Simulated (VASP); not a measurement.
# Te2Mo in VASP: single point with PBEsol

Aim: the single point of Te2Mo with PBEsol.

Program: VASP 6.6.1. These are calculated values, not measurements. Logs are shortened: lines on timing, memory, paths and dates and some standing lists are left out, and cuts for length are marked.

## (1) The cell of the first run

The cell holds a sheet with vacuum, 3 atoms: a = 3.491 Å, b = 3.491 Å, c = 31.040 Å, α = 90.00°, β = 90.00°, γ = 120.00°.

## (2) Single point, PBEsol

INCAR

```
ALGO = Normal
DIPOL = 0.5 0.5 0.284
EDIFF = 1E-6
ENCUT = 400
GGA = PS
GGA_COMPAT = False
IDIPOL = 3
ISIF = 2
ISMEAR = 0
LASPH = True
LCHARG = True
LDIPOL = True
LELF = True
LREAL = False
LVACPOTAV = True
LVHAR = True
LWAVE = False
NBANDS = 20
NELM = 120
NELMDL = -8
PREC = Accurate
SIGMA = 0.03
```

KPOINTS

```
k-points
0
Gamma
  12 12 1
```

POSCAR

```
Te2Mo
1.0
    3.4910011434      0.0000000000      0.0000000000
   -1.7455005717      3.0232956748      0.0000000000
    0.0000000000      0.0000000000     31.0400000020
Te Mo
2 1
Direct
    0.6666666667      0.3333333333      0.2257304293
    0.6666666667      0.3333333333      0.3419242098
    0.3333333333      0.6666666667      0.2838273196
```

Potentials or basis: VASP PAW PBE potentials, release 64 (Te, Mo_sv).

On the command line:

```console
> cat potpaw_PBE.64/Te/POTCAR potpaw_PBE.64/Mo_sv/POTCAR > POTCAR
> mpirun -np 1 vasp_std > vasp.out
```

OUTCAR:

```text
EDIFF = 1E-6
   ENCUT = 400
   GGA = PS
   ISIF = 2
   ISMEAR = 0
   LASPH = True
   LREAL = False
   NELM = 120
   NELMDL = -8
   PREC = Accurate

 ion  position               nearest neighbor table
   1  0.667  0.333  0.226-   3 2.70   3 2.70   3 2.70   2 3.61
   2  0.667  0.333  0.342-   3 2.70   3 2.70   3 2.70   1 3.61
   3  0.333  0.667  0.284-   2 2.70   2 2.70   2 2.70   1 2.70   1 2.70   1 2.70

  LATTYP: Found a hexagonal cell.
 ALAT       =     3.4910011434
 C/A-ratio  =     8.8914322073

  Lattice vectors:

 A1 = (   3.4910011434,   0.0000000000,   0.0000000000)
 A2 = (  -1.7455005717,   3.0232956748,   0.0000000000)
 A3 = (   0.0000000000,   0.0000000000,  31.0400000020)

Analysis of symmetry for initial positions (statically):
=====================================================================
 Subroutine PRICEL returns:
 Original cell was already a primitive cell.

 Routine SETGRP: Setting up the symmetry group for a
 hexagonal supercell.

 Subroutine GETGRP returns: Found 12 space group operations
 (whereof  6 operations were pure point group operations)
 out of a pool of 24 trial point group operations.

The static configuration has the point symmetry C_3v.
 The point group associated with its full space group is D_3h.

Analysis of symmetry for dynamics (positions and initial velocities):
=====================================================================
 Subroutine PRICEL returns:
 Original cell was already a primitive cell.

 Routine SETGRP: Setting up the symmetry group for a
 hexagonal supercell.

 Subroutine GETGRP returns: Found 12 space group operations
 (whereof  6 operations were pure point group operations)
 out of a pool of 24 trial point group operations.

The dynamic configuration has the point symmetry C_3v.
 The point group associated with its full space group is D_3h.

 Subroutine INISYM returns: Found 12 space group operations
 (whereof  6 operations are pure point group operations),
 and found     1 'primitive' translations

----------------------------------------------------------------------------------------

                                     Primitive cell

  volume of cell :     327.6064

  direct lattice vectors                    reciprocal lattice vectors
     3.491001143  0.000000000  0.000000000     0.286450780  0.165382435  0.000000000
[... 84 lines left out ...]
   EDIFFG = 0.1E-04   stopping-criterion for IOM
   NSW    =      0    number of steps for IOM
   IBRION =     -1    ionic relax: 0-MD 1-quasi-New 2-CG
   NFREE  =      0    steps in history (QN), initial steepest desc. (CG)
   ISIF   =      2    stress and relaxation
   ISYM   =      2    0-nonsym 1-usesym 2-fastsym
   POTIM  = 0.5000    time-step for ionic-motion
   TEBEG  =    0.0;   TEEND  =   0.0 temperature during run
   PSTRESS=    0.0 pullay stress
   NELECT =      26.0000    total number of electrons
   NUPDOWN=      -1.0000    fix difference up-down
   EMIN   =  10.00;   EMAX   =-10.00  energy-range for DOS
   EFERMI =   0.00;   METHOD = LEGACY
   ISMEAR =     0;   SIGMA  =   0.03  broadening in eV -4-tet -1-fermi 0-gaus
   EFERMI_NEDOS =   21; number of points for ismear=-14 and -15
   IALGO  =     38    algorithm
   IMIX   =      4    mixing-type and parameters
     AMIX     =   0.40;   BMIX     =  1.00
     AMIX_MAG =   1.60;   BMIX_MAG =  1.00
  volume/ion in A,a.u.               =     109.20       736.93
  Fermi-wavevector in a.u.,A,eV,Ry     =   0.703529  1.329477  6.734240  0.494953
  Thomas-Fermi vector in A             =   1.788524
   LORBIT       =      0    0 simple, 1 ext, 2 COOP (PROOUT), +10 PAW based schemes
   GGA     = PS    functional components
   LHFCALC =     F    Hartree Fock is set to
   AEXX    =    0.0000 exact exchange contribution
   IVDW    =     0    specifies the selected vdW correction
   LEPSILON=     F    determine dielectric tensor
   LRPA    =     F    only Hartree local field effects (RPA)
 non-spin polarized calculation
 Gauss-broadening in eV      SIGMA  =   0.03
  energy-cutoff  :      400.00
  volume of cell :      327.61
 maximum number of plane-waves:      5988
 NGX is ok and might be reduce to    24

 dipolmoment           0.000000      0.000000     -0.000005 electrons x Angstroem

 number of electron      26.0000005 magnetization

 dipolmoment           0.000000      0.000000      0.000001 electrons x Angstroem

 Free energy of the ion-electron system (eV)
  ---------------------------------------------------
  ext. energy  EPLUGINS =         0.00000000
  ---------------------------------------------------
  free energy    TOTEN  =       -19.61334799 eV

  energy without entropy =      -19.61334799  energy(sigma->0) =      -19.61334799

 E-fermi :  -1.6796     XC(G=0):  -2.7535

 val. band max:       -2.0132468129   @ k =   0.3333   0.3333   0.0000
 cond. band min:      -0.8112297342   @ k =   0.3333   0.3333   0.0000
 fundamental gap:      1.2020170787
 Fermi energy:        -1.6795805258

 k-point     1 :       0.0000    0.0000    0.0000
  band No.  band energies     occupation
      1     -62.5366      2.00000
      2     -36.7552      2.00000
      3     -36.5999      2.00000
      4     -36.5999      2.00000
      5     -14.7961      2.00000
      6     -13.8220      2.00000
[... 426 lines left out ...]
     19       3.1575      0.00000
     20       5.3495      0.00000

------------------------ aborting loop because EDIFF is reached ----------------------------------------

  FORCE on cell =-STRESS in cart. coord.  units (eV):
  Direction    XX          YY          ZZ          XY          YZ          ZX
  --------------------------------------------------------------------------------------
  -------------------------------------------------------------------------------------
  Total       -0.0382167     -0.0382167      0.0148555      0.0000000      0.0000000      0.0000000
  in kB       -0.1869007     -0.1869007      0.0726519      0.0000000      0.0000000      0.0000000
  external PRESSURE =      -0.1003832 kB  Pullay stress =       0.0000000 kB

 VOLUME and BASIS-vectors are now :
 -----------------------------------------------------------------------------
  energy-cutoff  :      400.00
  volume of cell :      327.61
      direct lattice vectors                 reciprocal lattice vectors
     3.491001143  0.000000000  0.000000000     0.286450780  0.165382435  0.000000000
    -1.745500572  3.023295675  0.000000000     0.000000000  0.330764870  0.000000000
     0.000000000  0.000000000 31.040000002     0.000000000  0.000000000  0.032216495

 POSITION                                       TOTAL-FORCE (eV/Angst)
 -----------------------------------------------------------------------------------
      1.74550      1.00777      7.00667        -0.000000      0.000000     -0.032697
      1.74550      1.00777     10.61333        -0.000000      0.000000      0.032697
     -0.00000      2.01553      8.81000         0.000000     -0.000000     -0.000000
 -----------------------------------------------------------------------------------
    total drift:                                0.000000     -0.000000     -0.000063

  FREE ENERGIE OF THE ION-ELECTRON SYSTEM (eV)
  ---------------------------------------------------
  free  energy   TOTEN  =       -19.6133479922 eV

  energy  without entropy=      -19.6133479922  energy(sigma->0) =      -19.61334799

 vacuum level on the upper side and lower side of the slab         2.926         2.926
```

OSZICAR:

```text
N       E                     dE             d eps       ncg     rms          rms(c)
DAV:   1     0.116748298229E+03    0.11675E+03   -0.11013E+04  1064   0.768E+02
DAV:   2    -0.107696288612E+02   -0.12752E+03   -0.12571E+03  1092   0.171E+02
DAV:   3    -0.202039110197E+02   -0.94343E+01   -0.93646E+01  1132   0.415E+01
[... 19 lines left out ...]
DAV:  23    -0.196133427327E+02   -0.57222E-05   -0.11084E-07   664   0.155E-03    0.974E-04
DAV:  24    -0.196133456522E+02   -0.29195E-05   -0.71005E-08   684   0.788E-04    0.498E-04
DAV:  25    -0.196133467464E+02   -0.10942E-05   -0.89395E-09   548   0.387E-04    0.125E-04
DAV:  26    -0.196133478482E+02   -0.11018E-05   -0.16378E-08   544   0.357E-04    0.337E-04
DAV:  27    -0.196133479922E+02   -0.14401E-06    0.53894E-10   524   0.124E-04
   1 F= -.19613348E+02 E0= -.19613348E+02  d E =-.444065E-57
```

stdout:

```text
POSCAR found type information on POSCAR TeMo
 POSCAR found :  2 types and       3 ions
 scaLAPACK will be used
 -----------------------------------------------------------------------------
[... 23 lines left out ...]
|     Did not find any points to average over, which means that no vacuum     |
|     field-free region was found. Please increase the size of  your cell     |
|     in the dimension of the dipole correction to obtain accurate            |
|     workfunction values.                                                    |
|                                                                             |
 -----------------------------------------------------------------------------
```

Wall time 3 min (1 thread of Intel Xeon 8481C, shared host); peak memory 0.38 GiB.

What came out:

| Property | Result |
| --- | --- |
| Free energy | -19.6133 eV |
| Largest force | 0.033 eV/Å |
| Band gap on the k mesh | 1.20 eV |

Forces in eV/Å, atoms in the order of the input:
```
Te   0.000  0.000 -0.033
Te   0.000  0.000  0.033
Mo   0.000  0.000  0.000
```

Caveat: the PAW data sets were made with another functional, which shifts forces and pressure a little; spin-orbit coupling is left out, which moves the levels of the heavy elements.
